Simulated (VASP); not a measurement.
# TiSi16 (a cell with a defect) in VASP: relaxation of the atoms with PBE+D3(BJ)

Aim: the relaxation of the atoms of TiSi16 (a cell with a defect) with PBE+D3(BJ).

Program: VASP 6.6.1. These are calculated values, not measurements. Logs are shortened: lines on timing, memory, paths and dates and some standing lists are left out, and cuts for length are marked.

## (1) The cell of the first run

The cell holds a defect, 17 atoms: a = 7.679 Å, b = 7.679 Å, c = 7.679 Å, α = 60.00°, β = 60.00°, γ = 60.00°.

## (2) Relaxation of the atoms, PBE+D3(BJ)

INCAR reads:

```
SYSTEM = TiSi16
  ALGO = Normal
  EDIFF = 1E-6
  EDIFFG = -0.03
  ENCUT = 520
  GGA = PE
  IBRION = 2
  ISIF = 2
  ISMEAR = -1
  IVDW = 12
  LASPH = .TRUE.
  LCHARG = .FALSE.
  LREAL = Auto
  LWAVE = .FALSE.
  NELM = 80
  NSW = 80
  PREC = Accurate
  SIGMA = 0.02
```

KPOINTS reads:

```
k-points
0
G
  2 2 2
  0 0 0
```

POSCAR reads:

```
TiSi16
1.0
    0.0000000000      5.4300000000      5.4300000000
    5.4300000000      0.0000000000      5.4300000000
    5.4300000000      5.4300000000      0.0000000000
Si Ti
16 1
Direct
    0.0000000000      0.0000000000      0.0000000000
    0.1250000000      0.1250000000      0.1250000000
    0.0000000000      0.0000000000      0.5000000000
    0.1250000000      0.1250000000      0.6250000000
    0.0000000000      0.5000000000      0.0000000000
    0.1250000000      0.6250000000      0.1250000000
    0.0000000000      0.5000000000      0.5000000000
    0.1250000000      0.6250000000      0.6250000000
    0.5000000000      0.0000000000      0.0000000000
    0.6250000000      0.1250000000      0.1250000000
    0.5000000000      0.0000000000      0.5000000000
    0.6250000000      0.1250000000      0.6250000000
    0.5000000000      0.5000000000      0.0000000000
    0.6250000000      0.6250000000      0.1250000000
    0.5000000000      0.5000000000      0.5000000000
    0.6250000000      0.6250000000      0.6250000000
    0.2587162300      1.2469212500      0.2464989300
```

Potentials or basis: VASP PAW PBE potentials, release 64 (Si, Ti_sv).

Started as:

```
$ cat potpaw_PBE.64/Si/POTCAR potpaw_PBE.64/Ti_sv/POTCAR > POTCAR
$ mpirun -np 1 vasp_std > vasp.out
```

OUTCAR:

```text
SYSTEM = TiSi16
   EDIFF = 1E-6
   EDIFFG = -0.03
   ENCUT = 520
   GGA = PE
   IBRION = 2
   ISIF = 2
   ISMEAR = -1
   IVDW = 12
   LASPH = .TRUE.
   LREAL = Auto
   NELM = 80
   NSW = 80
   PREC = Accurate
 IVDW          = 12

 ion  position               nearest neighbor table
   1  0.000  0.000  0.000-   2 2.35   4 2.35   6 2.35  10 2.35
   2  0.125  0.125  0.125-   1 2.35   3 2.35   5 2.35   9 2.35  17 2.37
   3  0.000  0.000  0.500-   2 2.35   4 2.35   8 2.35  12 2.35  17 2.75
   4  0.125  0.125  0.625-   1 2.35   3 2.35   7 2.35  11 2.35  17 2.37
   5  0.000  0.500  0.000-   2 2.35   6 2.35   8 2.35  14 2.35  17 2.74
   6  0.125  0.625  0.125-   1 2.35   5 2.35   7 2.35  13 2.35  17 2.37
   7  0.000  0.500  0.500-   4 2.35   6 2.35   8 2.35  16 2.35  17 2.75
   8  0.125  0.625  0.625-   3 2.35   5 2.35   7 2.35  15 2.35
   9  0.500  0.000  0.000-   2 2.35  10 2.35  12 2.35  14 2.35  17 2.68
  10  0.625  0.125  0.125-  17 2.30   9 2.35  11 2.35  13 2.35   1 2.35
  11  0.500  0.000  0.500-   4 2.35  10 2.35  12 2.35  16 2.35  17 2.69
  12  0.625  0.125  0.625-   3 2.35   9 2.35  11 2.35  15 2.35
  13  0.500  0.500  0.000-   6 2.35  10 2.35  14 2.35  16 2.35  17 2.68
  14  0.625  0.625  0.125-   5 2.35   9 2.35  13 2.35  15 2.35
  15  0.500  0.500  0.500-   8 2.35  12 2.35  14 2.35  16 2.35
  16  0.625  0.625  0.625-   7 2.35  11 2.35  13 2.35  15 2.35
  17  0.259  0.247  0.246-  10 2.30   2 2.37   6 2.37   4 2.37   9 2.68  13 2.68  11 2.69   5 2.74
                             3 2.75   7 2.75

  LATTYP: Found a face centered cubic cell.
 ALAT       =    10.8600000000

  Lattice vectors:

 A1 = (   0.0000000000,   5.4300000000,   5.4300000000)
 A2 = (   5.4300000000,   0.0000000000,   5.4300000000)
 A3 = (   5.4300000000,   5.4300000000,   0.0000000000)

Analysis of symmetry for initial positions (statically):
=====================================================================
 Subroutine PRICEL returns:
 Original cell was already a primitive cell.

 Routine SETGRP: Setting up the symmetry group for a
 face centered cubic supercell.

 Subroutine GETGRP returns: Found  1 space group operations
 (whereof  1 operations were pure point group operations)
 out of a pool of 48 trial point group operations.

The static configuration has the point symmetry C_1 .

Analysis of symmetry for dynamics (positions and initial velocities):
=====================================================================
 Subroutine PRICEL returns:
 Original cell was already a primitive cell.

 Routine SETGRP: Setting up the symmetry group for a
 face centered cubic supercell.

 Subroutine GETGRP returns: Found  1 space group operations
 (whereof  1 operations were pure point group operations)
 out of a pool of 48 trial point group operations.

The dynamic configuration has the point symmetry C_1 .

 Subroutine INISYM returns: Found  1 space group operations
 (whereof  1 operations are pure point group operations),
 and found     1 'primitive' translations

----------------------------------------------------------------------------------------

                                     Primitive cell

  volume of cell :     320.2060

  direct lattice vectors                    reciprocal lattice vectors
     0.000000000  5.430000000  5.430000000    -0.092081031  0.092081031  0.092081031
     5.430000000  0.000000000  5.430000000     0.092081031 -0.092081031  0.092081031
     5.430000000  5.430000000  0.000000000     0.092081031  0.092081031 -0.092081031

  length of vectors
     7.679179644  7.679179644  7.679179644     0.159489025  0.159489025  0.159489025

  position of ions in fractional coordinates (direct lattice)
     0.000000000  0.000000000  0.000000000
     0.125000000  0.125000000  0.125000000
     0.000000000  0.000000000  0.500000000
     0.125000000  0.125000000  0.625000000
     0.000000000  0.500000000  0.000000000
     0.125000000  0.625000000  0.125000000
[... 9 lines left out ...]
     0.625000000  0.625000000  0.625000000
     0.258716230  0.246921250  0.246498930

  ion indices of the primitive-cell ions
   primitive index   ion index
                 1           1
                 2           2
                 3           3
                 4           4
                 5           5
                 6           6
[... 9 lines left out ...]
                16          16
                17          17

----------------------------------------------------------------------------------------

 KPOINTS: k-points

Automatic generation of k-mesh.
 Grid dimensions read from file:
 generate k-points for:    2    2    2

 Generating k-lattice:

  Cartesian coordinates                     Fractional coordinates (reciprocal lattice)
    -0.046040516  0.046040516  0.046040516     0.500000000  0.000000000  0.000000000
     0.046040516 -0.046040516  0.046040516     0.000000000  0.500000000  0.000000000
     0.046040516  0.046040516 -0.046040516     0.000000000  0.000000000  0.500000000

  Length of vectors
     0.079744512  0.079744512  0.079744512

  Shift w.r.t. Gamma in fractional coordinates (k-lattice)
     0.000000000  0.000000000  0.000000000

 Subroutine IBZKPT returns following result:
 ===========================================

 Found      8 irreducible k-points:

 Following reciprocal coordinates:
            Coordinates               Weight
  0.000000  0.000000  0.000000      1.000000
  0.500000  0.000000  0.000000      1.000000
  0.000000  0.500000  0.000000      1.000000
  0.000000  0.000000  0.500000      1.000000
  0.500000  0.500000  0.500000      1.000000
  0.500000  0.500000  0.000000      1.000000
  0.000000  0.500000  0.500000      1.000000
  0.500000  0.000000  0.500000      1.000000
   k-points           NKPTS =      8   k-points in BZ     NKDIM =      8   number of bands    NBANDS=     47
   number of dos      NEDOS =    301   number of ions     NIONS =     17
   total plane-waves  NPLWV = 216000
   dimension x,y,z NGX =    60 NGY =   60 NGZ =   60
   dimension x,y,z NGXF=   120 NGYF=  120 NGZF=  120
   ions per type =              16   1
   NGX,Y,Z   is equivalent  to a cutoff of  12.99, 12.99, 12.99 a.u.
   NGXF,Y,Z  is equivalent  to a cutoff of  25.98, 25.98, 25.98 a.u.
 SYSTEM =  TiSi16
   PREC   = accura    normal or accurate (medium, high low for compatibility)
   ISTART =      0    job   : 0-new  1-cont  2-samecut
   ICHARG =      2    charge: 1-file 2-atom 10-const
   ISPIN  =      1    spin polarized calculation?
   LNONCOLLINEAR =      F non collinear calculations
   LSORBIT =      F    spin-orbit coupling
   LASPH  =      T    aspherical Exc in radial PAW
   ENCUT  =  520.0 eV  38.22 Ry    6.18 a.u.  14.28 14.28 14.28*2*pi/ulx,y,z
   NELM   =     80;   NELMIN=  2; NELMDL= -5     # of ELM steps
   EDIFF  = 0.1E-05   stopping-criterion for ELM
   LREAL  =      T    real-space projection
   EDIFFG = -.3E-01   stopping-criterion for IOM
   NSW    =     80    number of steps for IOM
   IBRION =      2    ionic relax: 0-MD 1-quasi-New 2-CG
   NFREE  =      1    steps in history (QN), initial steepest desc. (CG)
   ISIF   =      2    stress and relaxation
   ISYM   =      2    0-nonsym 1-usesym 2-fastsym
   POTIM  = 0.5000    time-step for ionic-motion
   TEBEG  =    0.0;   TEEND  =   0.0 temperature during run
   PSTRESS=    0.0 pullay stress
   NELECT =      76.0000    total number of electrons
   NUPDOWN=      -1.0000    fix difference up-down
   EMIN   =  10.00;   EMAX   =-10.00  energy-range for DOS
   EFERMI =   0.00;   METHOD = LEGACY
   ISMEAR =    -1;   SIGMA  =   0.02  broadening in eV -4-tet -1-fermi 0-gaus
   EFERMI_NEDOS =   21; number of points for ismear=-14 and -15
   IALGO  =     38    algorithm
   IMIX   =      4    mixing-type and parameters
     AMIX     =   0.40;   BMIX     =  1.00
     AMIX_MAG =   1.60;   BMIX_MAG =  1.00
  volume/ion in A,a.u.               =      18.84       127.11
  Fermi-wavevector in a.u.,A,eV,Ry     =   1.013607  1.915439 13.978610  1.027399
  Thomas-Fermi vector in A             =   2.146786
   LORBIT       =      0    0 simple, 1 ext, 2 COOP (PROOUT), +10 PAW based schemes
   GGA     = PE    functional components
   LHFCALC =     F    Hartree Fock is set to
   AEXX    =    0.0000 exact exchange contribution
   IVDW    =    12    specifies the selected vdW correction
   LEPSILON=     F    determine dielectric tensor
   LRPA    =     F    only Hartree local field effects (RPA)
 conjugate gradient relaxation of ions
 non-spin polarized calculation
  energy-cutoff  :      520.00
  volume of cell :      320.21
 maximum number of plane-waves:      8646
 NGX is ok and might be reduce to    60

--------------------------------------- Ionic step        1  -------------------------------------------

 number of electron      76.0000004 magnetization

 Free energy of the ion-electron system (eV)
  ---------------------------------------------------
  ext. energy  EPLUGINS =         0.00000000
  ---------------------------------------------------
  free energy    TOTEN  =       -91.81435402 eV

  energy without entropy =      -91.77075862  energy(sigma->0) =      -91.79255632

------------------------ aborting loop because EDIFF is reached ----------------------------------------

 Edisp (eV)   -5.83790

 E8    (eV) :    -2.4419

  FORCE on cell =-STRESS in cart. coord.  units (eV):
  Direction    XX          YY          ZZ          XY          YZ          ZX
  --------------------------------------------------------------------------------------
  -------------------------------------------------------------------------------------
  Total       3.78670     3.78731     3.79246    -0.36693     0.43346    -0.33620
  in kB      18.94706    18.95012    18.97588    -1.83596     2.16884    -1.68221
  external pressure =       18.96 kB  Pullay stress =        0.00 kB
[... 311 lines left out ...]
  energy  without entropy=      -98.0271948066  energy(sigma->0) =      -98.03921783

--------------------------------------- Ionic step        7  -------------------------------------------

 number of electron      75.9999998 magnetization

 Free energy of the ion-electron system (eV)
  ---------------------------------------------------
  ext. energy  EPLUGINS =         0.00000000
  ---------------------------------------------------
  free energy    TOTEN  =       -92.21354007 eV

  energy without entropy =      -92.18910228  energy(sigma->0) =      -92.20132117

 E-fermi :   6.9311     XC(G=0):  -9.7513

 val. band max:        6.8923492630   @ k =   0.0000   0.5000   0.5000
 cond. band min:       6.9570917528   @ k =   0.0000   0.0000   0.5000
 fundamental gap:      0.0647424898
 Fermi energy:         6.9310507872

 k-point     1 :       0.0000    0.0000    0.0000
  band No.  band energies     occupation
      1     -49.8778      2.00000
      2     -26.2543      2.00000
      3     -26.2489      2.00000
      4     -26.2483      2.00000
      5      -5.7210      2.00000
      6      -3.5133      2.00000
[... 437 lines left out ...]
  FREE ENERGIE OF THE ION-ELECTRON SYSTEM (eV)
  ---------------------------------------------------
  free  energy   TOTEN  =       -98.0513589586 eV

  energy  without entropy=      -98.0269211668  energy(sigma->0) =      -98.03914006

 reached required accuracy - stopping structural energy minimisation
```

Wall time 26 min (1 thread of Oxide Virtual Turin-like, shared host); peak memory 0.54 GiB.

What came out:

```
Free energy                  : -98.0514 eV
Energy gained by relaxing    : 23.5 meV/atom
Ionic steps                  : 7
Pressure after relaxing      : 0.9 GPa
Largest force after relaxing : 0.018 eV/Å
Band gap on the k mesh       : zero (bands 38 and 39 overlap by 0.43 eV)
Dispersion energy per atom   : -0.343 eV
```

Forces in eV/Å, atoms in the order of the input:
```
Si   0.006 -0.002 -0.003
Si  -0.013 -0.007 -0.007
Si  -0.001  0.000 -0.010
Si   0.005  0.010 -0.005
Si  -0.001 -0.010  0.000
Si   0.005 -0.005  0.011
Si   0.011  0.000  0.001
Si   0.003 -0.002 -0.002
Si  -0.006  0.009  0.009
Si  -0.008  0.007  0.007
Si  -0.009  0.007  0.009
Si  -0.001  0.003 -0.010
Si  -0.009  0.009  0.006
Si  -0.001 -0.009  0.002
Si   0.000  0.000  0.000
Si   0.010  0.002  0.001
Ti   0.011 -0.011 -0.009
```

Step by step:
| step | energy change (eV) | largest force (eV/Å) | pressure (GPa) |
| --- | --- | --- | --- |
| 1 | 0.0000 | 2.2784 | 1.90 |
| 2 | -0.3861 | 0.6576 | 0.92 |
| 3 | -0.3879 | 0.4753 | 0.94 |
| 4 | -0.3965 | 0.1657 | 0.93 |
| 5 | -0.3977 | 0.0804 | 0.92 |
| 6 | -0.3990 | 0.0403 | 0.93 |
| 7 | -0.3991 | 0.0183 | 0.94 |

Final structure:
```cif
data_structure
_symmetry_space_group_name_H-M 'P 1'
_symmetry_Int_Tables_number 1
_cell_length_a 7.6792
_cell_length_b 7.6792
_cell_length_c 7.6792
_cell_angle_alpha 60.000
_cell_angle_beta 60.000
_cell_angle_gamma 60.000
_cell_volume 320.21
loop_
_atom_site_label
_atom_site_type_symbol
_atom_site_fract_x
_atom_site_fract_y
_atom_site_fract_z
_atom_site_occupancy
Si1 Si 0.00169 0.99940 0.99932 1
Si2 Si 0.12115 0.12096 0.12095 1
Si3 Si 0.99698 0.99678 0.50306 1
Si4 Si 0.12122 0.12102 0.63673 1
Si5 Si 0.99698 0.50309 0.99677 1
Si6 Si 0.12120 0.63679 0.12099 1
Si7 Si 0.99699 0.50312 0.50308 1
Si8 Si 0.12944 0.62351 0.62349 1
Si9 Si 0.50382 0.99663 0.99662 1
Si10 Si 0.63875 0.12041 0.12041 1
Si11 Si 0.50385 0.99665 0.50284 1
Si12 Si 0.62384 0.12953 0.62328 1
Si13 Si 0.50384 0.50286 0.99663 1
Si14 Si 0.62383 0.62330 0.12953 1
Si15 Si 0.49992 0.50003 0.50003 1
Si16 Si 0.62385 0.62332 0.62330 1
Ti1 Ti 0.25136 0.24952 0.24946 1
```

Caveat: the k points lie up to 0.50 Å⁻¹ apart.

The gap in the log of VASP goes by the Fermi energy; the results here count the filled bands.